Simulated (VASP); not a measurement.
# Pb2O (Pn-3m) in VASP: electric field gradients with PBE

Aim: the electric field gradients of Pb2O with PBE.

Everything below comes from runs of VASP 6.6.1. Logs are shortened: lines on timing, memory, paths and dates and some standing lists are left out, and cuts for length are marked.

**1. The cell of the first run**

It takes space group Pn-3m (No. 224, cubic). Conventional cell: a = 5.380 Å, b = 5.380 Å, c = 5.380 Å, α = 90.00°, β = 90.00°, γ = 90.00°. Pb (site symmetry -3m) has 2 O at 2.33 Å within 3.1 Å. Within 3.1 Å of O (site symmetry -43m) lie 4 Pb at 2.33 Å.

**2. Electric field gradients, PBE, non-collinear spin, zero start, spin-orbit coupling**

The input, INCAR:

```
ALGO = Normal
EDIFF = 1E-8
ENCUT = 520
GGA = PE
GGA_COMPAT = F
ISIF = 2
ISMEAR = -1
KPAR = 2
LASPH = T
LCHARG = F
LEFG = T
LNONCOLLINEAR = T
LORBIT = 11
LORBMOM = T
LREAL = F
LSORBIT = T
LWAVE = F
MAGMOM = 0 0 0 0 0 0 0 0 0 0 0 0 0 0 0 0 0 0
NBANDS = 84
NELM = 150
PREC = Accurate
SIGMA = 0.05
```

The input, KPOINTS:

```
k-points
0
Gamma
  6 6 6
```

The input, POSCAR:

```
Pb2O
1.0
    5.3800000000      0.0000000000      0.0000000000
    0.0000000000      5.3800000000      0.0000000000
    0.0000000000      0.0000000000      5.3800000000
Pb O
4 2
Direct
    0.2500000000      0.2500000000      0.2500000000
    0.7500000000      0.7500000000      0.2500000000
    0.2500000000      0.7500000000      0.7500000000
    0.7500000000      0.2500000000      0.7500000000
    0.0000000000      0.0000000000      0.0000000000
    0.5000000000      0.5000000000      0.5000000000
```

Potentials or basis: VASP PAW PBE potentials, release 64 (Pb_d, O).

Started as:

```sh
cat potpaw_PBE.64/Pb_d/POTCAR potpaw_PBE.64/O/POTCAR > POTCAR
mpirun -np 2 vasp_ncl > vasp.out
```

OUTCAR:

```text
EDIFF = 1E-8
   ENCUT = 520
   GGA = PE
   ISIF = 2
   ISMEAR = -1
   LASPH = T
   LNONCOLLINEAR = T
   LORBIT = 11
   LREAL = F
   LSORBIT = T
   NELM = 150
   PREC = Accurate

 ion  position               nearest neighbor table
   1  0.250  0.250  0.250-   5 2.33   6 2.33   4 3.80   2 3.80   3 3.80   3 3.80   4 3.80   2 3.80
                             3 3.80   3 3.80   2 3.80   4 3.80   4 3.80   2 3.80
   2  0.750  0.750  0.250-   5 2.33   6 2.33   4 3.80   1 3.80   3 3.80   3 3.80   4 3.80   1 3.80
                             4 3.80   4 3.80   1 3.80   3 3.80   3 3.80   1 3.80
   3  0.250  0.750  0.750-   5 2.33   6 2.33   4 3.80   1 3.80   2 3.80   1 3.80   2 3.80   1 3.80
                             4 3.80   1 3.80   2 3.80   4 3.80   2 3.80   4 3.80
   4  0.750  0.250  0.750-   5 2.33   6 2.33   3 3.80   1 3.80   2 3.80   1 3.80   2 3.80   2 3.80
                             3 3.80   2 3.80   1 3.80   3 3.80   1 3.80   3 3.80
   5  0.000  0.000  0.000-   1 2.33   2 2.33   3 2.33   4 2.33
   6  0.500  0.500  0.500-   1 2.33   2 2.33   3 2.33   4 2.33

  LATTYP: Found a simple cubic cell.
 ALAT       =     5.3800000000

  Lattice vectors:

 A1 = (   5.3800000000,   0.0000000000,   0.0000000000)
 A2 = (   0.0000000000,   5.3800000000,   0.0000000000)
 A3 = (   0.0000000000,   0.0000000000,   5.3800000000)

Analysis of symmetry for initial positions (statically):
=====================================================================
 Subroutine PRICEL returns:
 Original cell was already a primitive cell.

 Routine SETGRP: Setting up the symmetry group for a
 simple cubic supercell.

 Subroutine GETGRP returns: Found 48 space group operations
 (whereof 24 operations were pure point group operations)
 out of a pool of 48 trial point group operations.

The static configuration has the point symmetry T_d .
 The point group associated with its full space group is O_h .

Analysis of symmetry for dynamics (positions and initial velocities):
=====================================================================
 Subroutine PRICEL returns:
 Original cell was already a primitive cell.

 Routine SETGRP: Setting up the symmetry group for a
 simple cubic supercell.

 Subroutine GETGRP returns: Found 48 space group operations
 (whereof 24 operations were pure point group operations)
 out of a pool of 48 trial point group operations.

The dynamic configuration has the point symmetry T_d .
 The point group associated with its full space group is O_h .

Analysis of structural, dynamic, and magnetic symmetry:
=====================================================================
 Subroutine PRICEL returns:
 Original cell was already a primitive cell.

 Routine SETGRP: Setting up the symmetry group for a
 simple cubic supercell.

 Subroutine GETGRP returns: Found 48 space group operations
 (whereof 24 operations were pure point group operations)
 out of a pool of 48 trial point group operations.

The overall configuration has the point symmetry T_d .
 The point group associated with its full space group is O_h .

 Subroutine INISYM returns: Found 48 space group operations
 (whereof 24 operations are pure point group operations),
 and found     1 'primitive' translations

----------------------------------------------------------------------------------------

                                     Primitive cell

  volume of cell :     155.7209

  direct lattice vectors                    reciprocal lattice vectors
     5.380000000  0.000000000  0.000000000     0.185873606  0.000000000  0.000000000
     0.000000000  5.380000000  0.000000000     0.000000000  0.185873606  0.000000000
     0.000000000  0.000000000  5.380000000     0.000000000  0.000000000  0.185873606

  length of vectors
     5.380000000  5.380000000  5.380000000     0.185873606  0.185873606  0.185873606

  position of ions in fractional coordinates (direct lattice)
     0.250000000  0.250000000  0.250000000
     0.750000000  0.750000000  0.250000000
[... 1829 lines left out ...]
  ---------------------------------------------------
  free  energy   TOTEN  =       -28.2754149679 eV

  energy  without entropy=      -28.2665789580  energy(sigma->0) =      -28.27099696

 Electric field gradients (V/A^2)
---------------------------------------------------------------------
 ion       V_xx      V_yy      V_zz      V_xy      V_xz      V_yz
---------------------------------------------------------------------
   1      -0.000    -0.000    -0.000   -30.946   -30.946   -30.946
   2      -0.000    -0.000    -0.000   -30.946    30.946    30.946
   3      -0.000    -0.000    -0.000    30.946    30.946   -30.946
   4      -0.000    -0.000    -0.000    30.946   -30.946    30.946
   5      -0.000    -0.000     0.000    -0.000    -0.000     0.000
   6      -0.000    -0.000     0.000     0.000     0.000     0.000
---------------------------------------------------------------------

 Electric field gradients after diagonalization (V/A^2)
 (convention: |V_zz| > |V_xx| > |V_yy|)
----------------------------------------------------------------------
 ion       V_xx      V_yy      V_zz     asymmetry (V_yy - V_xx)/ V_zz
----------------------------------------------------------------------
   1      30.946    30.946   -61.893       0.000
   2      30.946    30.946   -61.893       0.000
   3      30.946    30.946   -61.893       0.000
   4      30.946    30.946   -61.893       0.000
   5      -0.000    -0.000     0.000       0.051
   6      -0.000    -0.000     0.000       0.165
----------------------------------------------------------------------

           NMR quadrupolar parameters

 Cq : quadrupolar parameter    Cq=e*Q*V_zz/h
 eta: asymmetry parameters     (V_yy - V_xx)/ V_zz
 Q  : nuclear electric quadrupole moment in mb (millibarn)
----------------------------------------------------------------------
 ion       Cq(MHz)       eta       Q (mb)
----------------------------------------------------------------------
   1      -0.150       0.000       1.000
   2      -0.150       0.000       1.000
   3      -0.150       0.000       1.000
   4      -0.150       0.000       1.000
   5       0.000       0.051       1.000
   6       0.000       0.165       1.000
----------------------------------------------------------------------

 orbital moment (x)

 # of ion     p       d       tot
 ----------------------------------------
  1         0.000   0.000   0.000
  2         0.000   0.000   0.000
  3        -0.000   0.000  -0.000
  4        -0.000  -0.000  -0.000
  5        -0.000   0.000  -0.000
  6        -0.000   0.000  -0.000
 ----------------------------------------
           -0.000  -0.000  -0.000

 orbital moment (y)

 # of ion     p       d       tot
 ----------------------------------------
  1         0.000   0.000   0.000
  2        -0.000  -0.000  -0.000
  3         0.000   0.000   0.000
  4         0.000   0.000   0.000
  5        -0.000   0.000  -0.000
  6        -0.000   0.000  -0.000
 ----------------------------------------
           -0.000   0.000  -0.000

 orbital moment (z)

 # of ion     p       d       tot
 ----------------------------------------
  1        -0.000   0.000  -0.000
  2         0.000   0.000   0.000
  3        -0.000   0.000  -0.000
  4         0.000   0.000   0.000
  5         0.000   0.000   0.000
  6        -0.000   0.000  -0.000
 ----------------------------------------
           -0.000   0.000  -0.000

 Spin-Orbit-Coupling matrix elements

 Ion:    1  E_soc:     -0.9137162
 l=   1
     0.0000000    -0.0857544    -0.0857544
    -0.0857544     0.0000000    -0.0857544
    -0.0857544    -0.0857544     0.0000000
 l=   2
     0.0000000    -0.0131700     0.0000000    -0.0131700    -0.0533617
    -0.0131700     0.0000000    -0.0400212    -0.0131700    -0.0133404
     0.0000000    -0.0400212     0.0000000    -0.0400212     0.0000000
    -0.0131700    -0.0131700    -0.0400212     0.0000000    -0.0133404
    -0.0533617    -0.0133404     0.0000000    -0.0133404     0.0000000
 l=   3
     0.0000000     0.0000000     0.0000000     0.0000000     0.0000000     0.0000000     0.0000000
     0.0000000     0.0000000     0.0000000     0.0000000     0.0000000     0.0000000     0.0000000
     0.0000000     0.0000000     0.0000000     0.0000000     0.0000000     0.0000000     0.0000000
     0.0000000     0.0000000     0.0000000     0.0000000     0.0000000     0.0000000     0.0000000
[... 89 lines left out ...]
 l=   2
     0.0000000     0.0000000     0.0000000     0.0000000     0.0000000
     0.0000000     0.0000000     0.0000000     0.0000000     0.0000000
     0.0000000     0.0000000     0.0000000     0.0000000     0.0000000
     0.0000000     0.0000000     0.0000000     0.0000000     0.0000000
     0.0000000     0.0000000     0.0000000     0.0000000     0.0000000
 l=   3
     0.0000000     0.0000000     0.0000000     0.0000000     0.0000000     0.0000000     0.0000000
     0.0000000     0.0000000     0.0000000     0.0000000     0.0000000     0.0000000     0.0000000
     0.0000000     0.0000000     0.0000000     0.0000000     0.0000000     0.0000000     0.0000000
     0.0000000     0.0000000     0.0000000     0.0000000     0.0000000     0.0000000     0.0000000
     0.0000000     0.0000000     0.0000000     0.0000000     0.0000000     0.0000000     0.0000000
     0.0000000     0.0000000     0.0000000     0.0000000     0.0000000     0.0000000     0.0000000
     0.0000000     0.0000000     0.0000000     0.0000000     0.0000000     0.0000000     0.0000000

 total charge

# of ion       s       p       d       tot
------------------------------------------
    1        1.406   0.622   9.857  11.885
    2        1.406   0.622   9.857  11.885
    3        1.406   0.622   9.857  11.885
    4        1.406   0.622   9.857  11.885
    5        1.594   3.360   0.000   4.954
    6        1.594   3.360   0.000   4.954
--------------------------------------------------
tot          8.811   9.208  39.430  57.448

 magnetization (x)

# of ion       s       p       d       tot
------------------------------------------
    1        0.000   0.000   0.000   0.000
    2       -0.000   0.000   0.000  -0.000
    3        0.000   0.000   0.000   0.000
    4       -0.000   0.000  -0.000  -0.000
    5        0.000  -0.000   0.000  -0.000
    6        0.000  -0.000   0.000  -0.000
--------------------------------------------------
tot          0.000  -0.000   0.000  -0.000

 magnetization (y)

# of ion       s       p       d       tot
------------------------------------------
    1       -0.000   0.000   0.000  -0.000
    2        0.000   0.000  -0.000   0.000
    3        0.000  -0.000  -0.000   0.000
    4        0.000   0.000   0.000   0.000
    5        0.000  -0.000   0.000  -0.000
    6        0.000  -0.000   0.000  -0.000
--------------------------------------------------
tot          0.000  -0.000   0.000  -0.000

 magnetization (z)

# of ion       s       p       d       tot
------------------------------------------
    1        0.000  -0.000  -0.000   0.000
    2       -0.000   0.000  -0.000  -0.000
    3        0.000  -0.000  -0.000   0.000
    4        0.000  -0.000  -0.000   0.000
    5       -0.000  -0.000   0.000  -0.000
    6        0.000  -0.000   0.000  -0.000
--------------------------------------------------
tot         -0.000  -0.000  -0.000  -0.000
```

Wall time 11 min (2 MPI ranks of Intel Xeon Platinum 8259CL at 2.50GHz (Skylake/Cascade Lake), shared host); peak memory 0.74 GiB.

Results:

| Property | Result |
| --- | --- |
| Free energy | -28.2754 eV |
| Pressure | 3.0 GPa |
| Net moment | 0.00 μB per cell |
| Largest electric field gradient by atom | Pb -61.9; O -0.0 V/Å² |
| Valence electrons inside the program's atomic spheres | Pb 11.88; O 4.95 |

Moments on the atoms (μB; x, y, z):
```
Pb  0.00 0.00 0.00
Pb  0.00 0.00 0.00
Pb  0.00 0.00 0.00
Pb  0.00 0.00 0.00
O   0.00 0.00 0.00
O   0.00 0.00 0.00
```

Electric field gradients, principal values (V/Å²):
```tsv
atom	least	middle	greatest (by size)
1 Pb	30.946	30.946	-61.893
2 Pb	30.946	30.946	-61.893
3 Pb	30.946	30.946	-61.893
4 Pb	30.946	30.946	-61.893
5 O	0.000	0.000	0.000
6 O	0.000	0.000	0.000
```

Caveat: without QUAD_EFG the Cq values of the log hold for a quadrupole moment of 1 mb, not for the nuclei.
